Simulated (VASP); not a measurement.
# PtSe2 in VASP: notebook

Aim: see how the results for PtSe2 move with the level of theory and the settings. Levels: PBE, r2SCAN. Tasks: single point.

Everything below comes from runs of VASP 6.6.1. Logs are shortened: lines on timing, memory, paths and dates and some standing lists are left out, and cuts for length are marked.

## 1. The cell of the first run

The cell holds a slab with vacuum, 3 atoms: a = 3.777 Å, b = 3.777 Å, c = 30.062 Å, α = 90.00°, β = 90.00°, γ = 120.00°.

## 2. Single point, PBE (strain +2.0%)

Input file INCAR:

```
PREC     = Accurate       # precision mode
ENCUT    = 520            # plane-wave cutoff, eV
EDIFF    = 1E-6           # SCF threshold, eV
ISMEAR   = -1             # smearing method
SIGMA    = 0.02           # smearing width, eV
LREAL    = F              # projectors in reciprocal space
LASPH    = T              # aspherical terms in the spheres
NELM     = 60             # most SCF steps
ALGO     = Normal         # electronic algorithm
ISIF     = 2              # what is computed and relaxed
LWAVE    = F              # write WAVECAR
LCHARG   = F              # write CHGCAR
LDIPOL   = T            
IDIPOL   = 3            
DIPOL    = 0.5 0.5 0.299
GGA      = PE             # functional
NBANDS   = 18             # bands
```

Input file KPOINTS:

```
Automatic mesh
0
Gamma
  12 12 1
```

Input file POSCAR:

```
PtSe2
1.0
    3.7768429078      0.0000000000      0.0000000000
   -1.8884214539      3.2708419042      0.0000000000
    0.0000000000      0.0000000000     30.0620632936
Pt Se
1 2
Direct
    0.0000000000      0.0000000000      0.2993806484
    0.3333333333      0.6666666667      0.3419396799
    0.6666666667      0.3333333333      0.2568216169
```

Potentials or basis: VASP PAW PBE potentials, release 64 (Pt, Se).

Run with:

```console
> cat potpaw_PBE.64/Pt/POTCAR potpaw_PBE.64/Se/POTCAR > POTCAR
> mpirun -np 1 vasp_std > vasp.out
```

OUTCAR:

```text
PREC = Accurate
   ENCUT = 520
   EDIFF = 1E-6
   ISMEAR = -1
   LREAL = F
   LASPH = T
   NELM = 60
   ISIF = 2
   GGA = PE

 ion  position               nearest neighbor table
   1  0.000  0.000  0.299-   2 2.53   3 2.53   2 2.53   3 2.53   2 2.53   3 2.53
   2  0.333  0.667  0.342-   1 2.53   1 2.53   1 2.53
   3  0.667  0.333  0.257-   1 2.53   1 2.53   1 2.53

  LATTYP: Found a hexagonal cell.
 ALAT       =     3.7768429078
 C/A-ratio  =     7.9595747103

  Lattice vectors:

 A1 = (   3.7768429078,   0.0000000000,   0.0000000000)
 A2 = (  -1.8884214539,   3.2708419042,   0.0000000000)
 A3 = (   0.0000000000,   0.0000000000,  30.0620632936)

Analysis of symmetry for initial positions (statically):
=====================================================================
 Subroutine PRICEL returns:
 Original cell was already a primitive cell.

 Routine SETGRP: Setting up the symmetry group for a
 hexagonal supercell.

 Subroutine GETGRP returns: Found 12 space group operations
 (whereof  6 operations were pure point group operations)
 out of a pool of 24 trial point group operations.

The static configuration has the point symmetry C_3v.
 The point group associated with its full space group is D_3d.

Analysis of symmetry for dynamics (positions and initial velocities):
=====================================================================
 Subroutine PRICEL returns:
 Original cell was already a primitive cell.

 Routine SETGRP: Setting up the symmetry group for a
 hexagonal supercell.

 Subroutine GETGRP returns: Found 12 space group operations
 (whereof  6 operations were pure point group operations)
 out of a pool of 24 trial point group operations.

The dynamic configuration has the point symmetry C_3v.
 The point group associated with its full space group is D_3d.

 Subroutine INISYM returns: Found 12 space group operations
 (whereof  6 operations are pure point group operations),
 and found     1 'primitive' translations

----------------------------------------------------------------------------------------

                                     Primitive cell

  volume of cell :     371.3704

  direct lattice vectors                    reciprocal lattice vectors
     3.776842908  0.000000000  0.000000000     0.264771404  0.152865841  0.000000000
    -1.888421454  3.270841904  0.000000000     0.000000000  0.305731683  0.000000000
[... 87 lines left out ...]
   ISIF   =      2    stress and relaxation
   ISYM   =      2    0-nonsym 1-usesym 2-fastsym
   POTIM  = 0.5000    time-step for ionic-motion
   TEBEG  =    0.0;   TEEND  =   0.0 temperature during run
   PSTRESS=    0.0 pullay stress
   NELECT =      22.0000    total number of electrons
   NUPDOWN=      -1.0000    fix difference up-down
   EMIN   =  10.00;   EMAX   =-10.00  energy-range for DOS
   EFERMI =   0.00;   METHOD = LEGACY
   ISMEAR =    -1;   SIGMA  =   0.02  broadening in eV -4-tet -1-fermi 0-gaus
   EFERMI_NEDOS =   21; number of points for ismear=-14 and -15
   IALGO  =     38    algorithm
   IMIX   =      4    mixing-type and parameters
     AMIX     =   0.40;   BMIX     =  1.00
     AMIX_MAG =   1.60;   BMIX_MAG =  1.00
  volume/ion in A,a.u.               =     123.79       835.38
  Fermi-wavevector in a.u.,A,eV,Ry     =   0.638185  1.205995  5.541383  0.407280
  Thomas-Fermi vector in A             =   1.703441
   LORBIT       =      0    0 simple, 1 ext, 2 COOP (PROOUT), +10 PAW based schemes
   GGA     = PE    functional components
   LHFCALC =     F    Hartree Fock is set to
   AEXX    =    0.0000 exact exchange contribution
   IVDW    =     0    specifies the selected vdW correction
   LEPSILON=     F    determine dielectric tensor
   LRPA    =     F    only Hartree local field effects (RPA)
 non-spin polarized calculation
  energy-cutoff  :      520.00
  volume of cell :      371.37
 maximum number of plane-waves:     10043
 NGX is ok and might be reduce to    28
   NGX = 13   NGY = 13   NGZ =111

 dipolmoment           0.000000      0.000000     -0.000001 electrons x Angstroem

 number of electron      21.9999997 magnetization

 dipolmoment           0.000000      0.000000      0.000004 electrons x Angstroem

 Free energy of the ion-electron system (eV)
  ---------------------------------------------------
  ext. energy  EPLUGINS =         0.00000000
  ---------------------------------------------------
  free energy    TOTEN  =       -14.29072083 eV

  energy without entropy =      -14.29072083  energy(sigma->0) =      -14.29072083

 E-fermi :  -3.4602     XC(G=0):  -2.2152

 val. band max:       -3.9004257856   @ k =   0.1667   0.1667   0.0000
 cond. band min:      -2.5492746109   @ k =   0.2500  -0.0000   0.0000
 fundamental gap:      1.3511511747
 Fermi energy:        -3.4602381678

 k-point     1 :       0.0000    0.0000    0.0000
  band No.  band energies     occupation
      1     -17.8497      2.00000
      2     -16.0006      2.00000
      3      -9.0014      2.00000
      4      -9.0014      2.00000
      5      -8.8196      2.00000
      6      -6.7033      2.00000
[... 376 lines left out ...]
      5      -8.6819      2.00000
      6      -7.2754      2.00000
[... 10 lines left out ...]
     17       4.8222      0.00000
     18       4.8460      0.00000

------------------------ aborting loop because EDIFF is reached ----------------------------------------

 vacuum level on the upper side and lower side of the slab       (xc-potential included)        -0.006        -0.006

  FORCE on cell =-STRESS in cart. coord.  units (eV):
  Direction    XX          YY          ZZ          XY          YZ          ZX
  --------------------------------------------------------------------------------------
  -------------------------------------------------------------------------------------
  Total       -0.2558466     -0.2558466      0.3470599      0.0000000      0.0000000      0.0000000
  in kB       -1.1037812     -1.1037812      1.4972962      0.0000000      0.0000000      0.0000000
  external PRESSURE =      -0.2367554 kB  Pullay stress =       0.0000000 kB

 VOLUME and BASIS-vectors are now :
 -----------------------------------------------------------------------------
  energy-cutoff  :      520.00
  volume of cell :      371.37
      direct lattice vectors                 reciprocal lattice vectors
     3.776842908  0.000000000  0.000000000     0.264771404  0.152865841  0.000000000
    -1.888421454  3.270841904  0.000000000     0.000000000  0.305731683  0.000000000
     0.000000000  0.000000000 30.062063294     0.000000000  0.000000000  0.033264516

 POSITION                                       TOTAL-FORCE (eV/Angst)
 -----------------------------------------------------------------------------------
      0.00000      0.00000      9.00000         0.000000      0.000000     -0.000000
     -0.00000      2.18056     10.27941         0.000000      0.000000      0.141615
      1.88842      1.09028      7.72059        -0.000000     -0.000000     -0.141615
 -----------------------------------------------------------------------------------
    total drift:                                0.000000     -0.000000      0.000060

  FREE ENERGIE OF THE ION-ELECTRON SYSTEM (eV)
  ---------------------------------------------------
  free  energy   TOTEN  =       -14.2907208268 eV

  energy  without entropy=      -14.2907208268  energy(sigma->0) =      -14.29072083

 vacuum level on the upper side and lower side of the slab         1.816         1.816
```

OSZICAR:

```text
N       E                     dE             d eps       ncg     rms          rms(c)
DAV:   1     0.171228935314E+03    0.17123E+03   -0.64739E+03   684   0.833E+02
DAV:   2     0.529730806465E+01   -0.16593E+03   -0.15678E+03  1128   0.146E+02
DAV:   3    -0.148017570345E+02   -0.20099E+02   -0.19988E+02   858   0.657E+01
[... 15 lines left out ...]
DAV:  19    -0.142907123943E+02   -0.19978E-05   -0.24469E-07   784   0.275E-03    0.274E-03
DAV:  20    -0.142907170454E+02   -0.46511E-05   -0.16631E-07   648   0.143E-03    0.208E-03
DAV:  21    -0.142907190744E+02   -0.20289E-05   -0.11421E-07   714   0.144E-03    0.277E-04
DAV:  22    -0.142907204492E+02   -0.13749E-05   -0.25548E-08   710   0.665E-04    0.450E-04
DAV:  23    -0.142907208268E+02   -0.37762E-06   -0.14810E-08   720   0.509E-04
   1 F= -.14290721E+02 E0= -.14290721E+02  d E =-.256856E-10
```

Run time: 1.9 min. Hardware: 1 thread of AMD EPYC 9R45 (Zen 5), shared host; peak memory 0.47 GiB.

What came out:

```
Free energy            : -14.2907 eV
Largest force          : 0.142 eV/Å
Band gap on the k mesh : 1.35 eV, indirect (least direct gap 1.48 eV)
```

Forces on the atoms (eV/Å):
```
Pt   0.000  0.000  0.000
Se   0.000  0.000  0.142
Se   0.000  0.000 -0.142
```

Levels at points of the mesh, in eV from the valence-band top:
| k point | band 8 | band 9 | band 10 | band 11 | band 12 | band 13 | band 14 | band 15 |
| --- | --- | --- | --- | --- | --- | --- | --- | --- |
| (0.00, 0.00, 0.00) | -1.14 | -0.52 | -0.09 | -0.09 | 2.92 | 2.92 | 4.49 | 5.23 |
| (0.50, 0.00, 0.00) | -2.27 | -1.94 | -1.92 | -1.29 | 2.31 | 2.70 | 4.72 | 6.22 |

Caveat: the cell differs from its parent crystal (strain +2.0%); spin-orbit coupling is left out, which moves the levels of the heavy elements.

(Part 1 of 2 ends here.)
